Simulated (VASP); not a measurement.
# MnAlGe (P4/nmm) in VASP: a series of runs

MnAlGe is run at these levels: LDA; tasks: single point.

Program: VASP 6.6.1. These are calculated values, not measurements. Logs are shortened: lines on timing, memory, paths and dates and some standing lists are left out, and cuts for length are marked.

## 1. The cell of the first run

It takes space group P4/nmm (No. 129, tetragonal). Conventional cell: a = 3.798 Å, b = 3.798 Å, c = 5.695 Å, α = 90.00°, β = 90.00°, γ = 90.00°. Mn (site symmetry -4m2) has 4 Ge at 2.45 Å and 4 Al at 2.52 Å and 4 Mn at 2.69 Å within 3.2 Å. Al (site symmetry 4mm) has 6 Ge at 2.49 to 3.21 Å and 4 Mn at 2.52 Å within 3.3 Å. Ge (site symmetry 4mm) has 4 Mn at 2.45 Å and 6 Al at 2.49 to 3.21 Å within 3.3 Å.

## 2. Single point, LDA, collinear spin, ferromagnetic start (13.69 Å³/atom)

File INCAR:

```
SYSTEM = MnAlGe
ALGO = Normal ; EDIFF = 1E-6
ENCUT = 500 ; GGA = CA
GGA_COMPAT = .False. ; ISIF = 2
ISMEAR = 0 ; ISPIN = 2
LASPH = .True. ; LCHARG = .True.
LELF = .True. ; LMAXMIX = 4
LORBIT = 11 ; LREAL = .False.
LVHAR = .True. ; LWAVE = .False.
MAGMOM = 1.69 1.69 0 0 0 0 ; NBANDS = 43
NELM = 200 ; PREC = Accurate
SIGMA = 0.05
```

File KPOINTS:

```
k-points
0
Gamma
  10 10 8
  0 0 0
```

File POSCAR:

```
MnAlGe
1.0
    3.7983314301      0.0000000000      0.0000000000
    0.0000000000      3.7983314301      0.0000000000
    0.0000000000      0.0000000000      5.6945240796
Mn Al Ge
2 2 2
Direct
    0.0000000000      0.0000000000      0.0000000000
    0.5000000000      0.5000000000      0.0000000000
    0.5000000000      0.0000000000      0.7081345767
    0.0000000000      0.5000000000      0.2918654233
    0.5000000000      0.0000000000      0.2714879425
    0.0000000000      0.5000000000      0.7285120575
```

Potentials or basis: VASP PAW LDA potentials, release 64 (Mn_pv, Al, Ge_d).

The run is started by

```console
cat potpaw_LDA.64/Mn_pv/POTCAR potpaw_LDA.64/Al/POTCAR potpaw_LDA.64/Ge_d/POTCAR > POTCAR
mpirun -np 1 vasp_std > vasp.out
```

OUTCAR:

```text
SYSTEM = MnAlGe
   EDIFF = 1E-6
   ENCUT = 500
   GGA = CA
   ISIF = 2
   ISMEAR = 0
   ISPIN = 2
   LASPH = .True.
   LORBIT = 11
   LREAL = .False.
   NELM = 200
   PREC = Accurate

 ion  position               nearest neighbor table
   1  0.000  0.000  0.000-   5 2.45   6 2.45   6 2.45   5 2.45   4 2.52   3 2.52   3 2.52   4 2.52
                             2 2.69   2 2.69   2 2.69   2 2.69
   2  0.500  0.500  0.000-   5 2.45   6 2.45   5 2.45   6 2.45   3 2.52   3 2.52   4 2.52   4 2.52
                             1 2.69   1 2.69   1 2.69   1 2.69
   3  0.500  0.000  0.708-   5 2.49   2 2.52   1 2.52   2 2.52   1 2.52   6 2.69   6 2.69   6 2.69
                             6 2.69
   4  0.000  0.500  0.292-   6 2.49   2 2.52   1 2.52   1 2.52   2 2.52   5 2.69   5 2.69   5 2.69
                             5 2.69
   5  0.500  0.000  0.271-   1 2.45   2 2.45   2 2.45   1 2.45   3 2.49   4 2.69   4 2.69   4 2.69
                             4 2.69
   6  0.000  0.500  0.729-   1 2.45   2 2.45   1 2.45   2 2.45   4 2.49   3 2.69   3 2.69   3 2.69
                             3 2.69

  LATTYP: Found a simple tetragonal cell.
 ALAT       =     3.7983314301
 C/A-ratio  =     1.4992172706

  Lattice vectors:

 A1 = (   3.7983314301,   0.0000000000,   0.0000000000)
 A2 = (   0.0000000000,   3.7983314301,   0.0000000000)
 A3 = (   0.0000000000,   0.0000000000,   5.6945240796)

Analysis of symmetry for initial positions (statically):
=====================================================================
 Subroutine PRICEL returns:
 Original cell was already a primitive cell.

 Routine SETGRP: Setting up the symmetry group for a
 simple tetragonal supercell.

 Subroutine GETGRP returns: Found 16 space group operations
 (whereof  8 operations were pure point group operations)
 out of a pool of 16 trial point group operations.

The static configuration has the point symmetry D_2d.
 The point group associated with its full space group is D_4h.

Analysis of symmetry for dynamics (positions and initial velocities):
=====================================================================
 Subroutine PRICEL returns:
 Original cell was already a primitive cell.

 Routine SETGRP: Setting up the symmetry group for a
 simple tetragonal supercell.

 Subroutine GETGRP returns: Found 16 space group operations
 (whereof  8 operations were pure point group operations)
 out of a pool of 16 trial point group operations.

The dynamic configuration has the point symmetry D_2d.
 The point group associated with its full space group is D_4h.

Analysis of structural, dynamic, and magnetic symmetry:
=====================================================================
 Subroutine PRICEL returns:
 Original cell was already a primitive cell.

 Routine SETGRP: Setting up the symmetry group for a
 simple tetragonal supercell.

 Subroutine GETGRP returns: Found 16 space group operations
 (whereof  8 operations were pure point group operations)
 out of a pool of 16 trial point group operations.

The overall configuration has the point symmetry D_2d.
 The point group associated with its full space group is D_4h.

 Subroutine INISYM returns: Found 16 space group operations
 (whereof  8 operations are pure point group operations),
 and found     1 'primitive' translations

----------------------------------------------------------------------------------------

                                     Primitive cell

  volume of cell :      82.1567

  direct lattice vectors                    reciprocal lattice vectors
     3.798331430  0.000000000  0.000000000     0.263273497  0.000000000  0.000000000
     0.000000000  3.798331430  0.000000000     0.000000000  0.263273497  0.000000000
     0.000000000  0.000000000  5.694524080     0.000000000  0.000000000  0.175607300

  length of vectors
     3.798331430  3.798331430  5.694524080     0.263273497  0.263273497  0.175607300

  position of ions in fractional coordinates (direct lattice)
     0.000000000  0.000000000  0.000000000
     0.500000000  0.500000000  0.000000000
     0.500000000  0.000000000  0.708134577
     0.000000000  0.500000000  0.291865423
     0.500000000  0.000000000  0.271487943
     0.000000000  0.500000000  0.728512057

  ion indices of the primitive-cell ions
   primitive index   ion index
                 1           1
                 2           2
                 3           3
                 4           4
                 5           5
                 6           6

----------------------------------------------------------------------------------------

 KPOINTS: k-points

Automatic generation of k-mesh.
 Grid dimensions read from file:
 generate k-points for:   10   10    8

 Generating k-lattice:

  Cartesian coordinates                     Fractional coordinates (reciprocal lattice)
     0.026327350  0.000000000  0.000000000     0.100000000  0.000000000  0.000000000
     0.000000000  0.026327350  0.000000000     0.000000000  0.100000000  0.000000000
     0.000000000  0.000000000  0.021950913     0.000000000  0.000000000  0.125000000

  Length of vectors
     0.026327350  0.026327350  0.021950913

  Shift w.r.t. Gamma in fractional coordinates (k-lattice)
     0.000000000  0.000000000  0.000000000

 Subroutine IBZKPT returns following result:
 ===========================================

 Found    105 irreducible k-points:

 Following reciprocal coordinates:
            Coordinates               Weight
  0.000000  0.000000  0.000000      1.000000
  0.100000  0.000000  0.000000      4.000000
  0.200000  0.000000  0.000000      4.000000
  0.300000  0.000000  0.000000      4.000000
  0.400000  0.000000  0.000000      4.000000
  0.500000  0.000000  0.000000      2.000000
[... 16 lines left out ...]
  0.100000  0.000000  0.125000      8.000000
  0.200000  0.000000  0.125000      8.000000
 [... further k-points ...]
   k-points           NKPTS =    105   k-points in BZ     NKDIM =    105   number of bands    NBANDS=     43
   number of dos      NEDOS =    301   number of ions     NIONS =      6
   total plane-waves  NPLWV =  32928
   dimension x,y,z NGX =    28 NGY =   28 NGZ =   42
   dimension x,y,z NGXF=    56 NGYF=   56 NGZF=   84
   ions per type =               2   2   2
   NGX,Y,Z   is equivalent  to a cutoff of  12.26, 12.26, 12.26 a.u.
   NGXF,Y,Z  is equivalent  to a cutoff of  24.51, 24.51, 24.52 a.u.
 SYSTEM =  MnAlGe
   PREC   = accura    normal or accurate (medium, high low for compatibility)
   ISTART =      0    job   : 0-new  1-cont  2-samecut
   ICHARG =      2    charge: 1-file 2-atom 10-const
   ISPIN  =      2    spin polarized calculation?
   LNONCOLLINEAR =      F non collinear calculations
   LSORBIT =      F    spin-orbit coupling
   LASPH  =      T    aspherical Exc in radial PAW
   ENCUT  =  500.0 eV  36.75 Ry    6.06 a.u.   6.93  6.93 10.38*2*pi/ulx,y,z
   NELM   =    200;   NELMIN=  2; NELMDL= -5     # of ELM steps
   EDIFF  = 0.1E-05   stopping-criterion for ELM
   LREAL  =      F    real-space projection
   EDIFFG = 0.1E-04   stopping-criterion for IOM
   NSW    =      0    number of steps for IOM
   IBRION =     -1    ionic relax: 0-MD 1-quasi-New 2-CG
   NFREE  =      0    steps in history (QN), initial steepest desc. (CG)
   ISIF   =      2    stress and relaxation
   ISYM   =      2    0-nonsym 1-usesym 2-fastsym
   POTIM  = 0.5000    time-step for ionic-motion
   TEBEG  =    0.0;   TEEND  =   0.0 temperature during run
   PSTRESS=    0.0 pullay stress
   NELECT =      60.0000    total number of electrons
   NUPDOWN=      -1.0000    fix difference up-down
   EMIN   =  10.00;   EMAX   =-10.00  energy-range for DOS
   EFERMI =   0.00;   METHOD = LEGACY
   ISMEAR =     0;   SIGMA  =   0.05  broadening in eV -4-tet -1-fermi 0-gaus
   EFERMI_NEDOS =   21; number of points for ismear=-14 and -15
   IALGO  =     38    algorithm
   IMIX   =      4    mixing-type and parameters
     AMIX     =   0.40;   BMIX     =  1.00
     AMIX_MAG =   1.60;   BMIX_MAG =  1.00
  volume/ion in A,a.u.               =      13.69        92.40
  Fermi-wavevector in a.u.,A,eV,Ry     =   1.474272  2.785970 29.571951  2.173477
  Thomas-Fermi vector in A             =   2.589063
   LORBIT       =     11    0 simple, 1 ext, 2 COOP (PROOUT), +10 PAW based schemes
   GGA     = CA    functional components
   LHFCALC =     F    Hartree Fock is set to
   AEXX    =    0.0000 exact exchange contribution
   IVDW    =     0    specifies the selected vdW correction
   LEPSILON=     F    determine dielectric tensor
   LRPA    =     F    only Hartree local field effects (RPA)
 spin polarized calculation
 Gauss-broadening in eV      SIGMA  =   0.05
  energy-cutoff  :      500.00
  volume of cell :       82.16
 maximum number of plane-waves:      2112
 NGX is ok and might be reduce to    28

 number of electron      60.0000004 magnetization       3.0860147

 Free energy of the ion-electron system (eV)
  ---------------------------------------------------
  ext. energy  EPLUGINS =         0.00000000
  ---------------------------------------------------
  free energy    TOTEN  =       -40.24160119 eV

  energy without entropy =      -40.23422168  energy(sigma->0) =      -40.23791143

 E-fermi :   9.0841     XC(G=0): -12.2888

 val. band max:        9.0798041732   @ k =   0.5000   0.0000   0.0000
 cond. band min:       9.0857317299   @ k =   0.5000   0.1000   0.3750
 fundamental gap:      0.0059275567
 Fermi energy:         9.0840931748

 spin component 1

 k-point     1 :       0.0000    0.0000    0.0000
  band No.  band energies     occupation
      1     -39.1036      1.00000
      2     -39.1036      1.00000
      3     -38.9289      1.00000
      4     -38.9289      1.00000
      5     -38.9281      1.00000
      6     -38.8836      1.00000
[... 34 lines left out ...]
     41      15.1265      0.00000
     42      16.3926      0.00000
[... 994 lines left out ...]
      2     -39.0870      1.00000
      3     -38.9472      1.00000
      4     -38.9457      1.00000
      5     -38.9237      1.00000
      6     -38.8877      1.00000
[... 34 lines left out ...]
     41      15.1050      0.00000
     42      16.1051      0.00000

 [... further k-points ...]

 spin component 2

 k-point     1 :       0.0000    0.0000    0.0000
  band No.  band energies     occupation
      1     -37.6217      1.00000
      2     -37.6217      1.00000
      3     -37.5156      1.00000
      4     -37.4677      1.00000
      5     -37.4350      1.00000
      6     -37.4350      1.00000
[... 34 lines left out ...]
     41      15.7202      0.00000
     42      16.5087      0.00000
[... 994 lines left out ...]
      2     -37.6040      1.00000
      3     -37.5109      1.00000
      4     -37.4721      1.00000
      5     -37.4546      1.00000
      6     -37.4529      1.00000
[... 34 lines left out ...]
     41      15.4101      0.00000
     42      16.4472      0.00000

 [... further k-points ...]

 [bands above 42 left out]

------------------------ aborting loop because EDIFF is reached ----------------------------------------

  FORCE on cell =-STRESS in cart. coord.  units (eV):
  Direction    XX          YY          ZZ          XY          YZ          ZX
  --------------------------------------------------------------------------------------
  -------------------------------------------------------------------------------------
  Total        1.6614664      1.6614664      1.4521257      0.0000000      0.0000000     -0.0000000
  in kB       32.4010441     32.4010441     28.3185910      0.0000000      0.0000000     -0.0000000
  external PRESSURE =      31.0402264 kB  Pullay stress =       0.0000000 kB

 VOLUME and BASIS-vectors are now :
 -----------------------------------------------------------------------------
  energy-cutoff  :      500.00
  volume of cell :       82.16
      direct lattice vectors                 reciprocal lattice vectors
     3.798331430  0.000000000  0.000000000     0.263273497  0.000000000  0.000000000
     0.000000000  3.798331430  0.000000000     0.000000000  0.263273497  0.000000000
     0.000000000  0.000000000  5.694524080     0.000000000  0.000000000  0.175607300

 POSITION                                       TOTAL-FORCE (eV/Angst)
 -----------------------------------------------------------------------------------
      0.00000      0.00000      0.00000        -0.000000      0.000000      0.000000
      1.89917      1.89917      0.00000        -0.000000     -0.000000      0.000000
      1.89917      0.00000      4.03249        -0.000000     -0.000000      0.032679
      0.00000      1.89917      1.66203        -0.000000      0.000000     -0.032679
      1.89917      0.00000      1.54599         0.000000      0.000000     -0.041910
      0.00000      1.89917      4.14853        -0.000000      0.000000      0.041910
 -----------------------------------------------------------------------------------
    total drift:                                0.000000      0.000000      0.000000

  FREE ENERGIE OF THE ION-ELECTRON SYSTEM (eV)
  ---------------------------------------------------
  free  energy   TOTEN  =       -40.2416011852 eV

  energy  without entropy=      -40.2342216798  energy(sigma->0) =      -40.23791143

 total charge

# of ion       s       p       d       tot
------------------------------------------
    1        0.337   6.361   5.325  12.023
    2        0.337   6.361   5.325  12.023
    3        0.425   0.401   0.000   0.827
    4        0.425   0.401   0.000   0.827
    5        1.121   1.400  10.083  12.605
    6        1.121   1.400  10.083  12.605
--------------------------------------------------
tot          3.766  16.325  30.816  50.908

 magnetization (x)

# of ion       s       p       d       tot
------------------------------------------
    1        0.007   0.019   1.496   1.522
    2        0.007   0.019   1.496   1.522
    3       -0.006  -0.000   0.000  -0.007
    4       -0.006  -0.000   0.000  -0.007
    5       -0.004  -0.038   0.010  -0.033
    6       -0.004  -0.038   0.010  -0.033
--------------------------------------------------
tot         -0.008  -0.039   3.013   2.966
```

Wall time 9.9 min (1 thread of Intel Xeon Platinum 8259CL at 2.50GHz (Skylake/Cascade Lake), shared host); peak memory 0.53 GiB.

Results:

```
Free energy                                           : -40.2416 eV
Pressure                                              : 3.1 GPa
Largest force                                         : 0.042 eV/Å
Net moment                                            : 3.09 μB per cell
Site moments                                          : Mn +1.52; Al -0.01; Ge -0.03 μB
Valence electrons inside the program's atomic spheres : Mn 12.02; Al 0.83; Ge 12.61
```

Forces on the atoms (eV/Å):
```
Mn   0.000  0.000  0.000
Mn   0.000  0.000  0.000
Al   0.000  0.000  0.033
Al   0.000  0.000 -0.033
Ge   0.000  0.000 -0.042
Ge   0.000  0.000  0.042
```

Caveat: the cell stands under pressure.

(Continued in part 2 of 2.)
